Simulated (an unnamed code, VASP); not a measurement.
# Two plane-wave programs on Sr

```xyz
4
Lattice="4.1548 0.0000 0.0000 -2.0774 3.5981 0.0000 0.0000 0.0000 13.6007" Properties=species:S:1:pos:R:3 pbc="T T T"
Sr    2.0774    3.5981   13.6007
Sr    0.0000    0.0000    6.8003
Sr    0.0000    2.3988    3.4002
Sr    2.0774    1.1994   10.2005
```

Alike in both runs: task single point; functional revPBE; k mesh 10 × 10 × 3; occupations fermi-dirac, width 0.1 eV; no spin polarisation.

|  | VASP | unnamed code |
| --- | --- | --- |
| version | VASP 6.6.1 | unnamed code |
| potentials or method | VASP PAW PBE potentials, release 64 (Sr_sv) | plane waves (420 eV) with PAW, scalar-relativistic |
| plane-wave cutoff (eV) | 520 | 420 |
| valence electrons in the cell | 40 | 40 |

|  | VASP | unnamed code | unnamed code less VASP |
| --- | --- | --- | --- |
| pressure (GPa) | 1.7 | 1.7 | -0.01 |

VASP's potentials were made for PBE, not for revPBE. The functional is the same, so the differences come from potentials, cutoffs and numerics.

Time and hardware:

- unnamed code: 4.4 s of wall time on 2 threads of an Arm Neoverse V1.

Each time is that of a single run on a host shared with other jobs, which can slow it. A time includes anything else that the run computed. The unnamed code was a development build. These times show the scale of the cost.
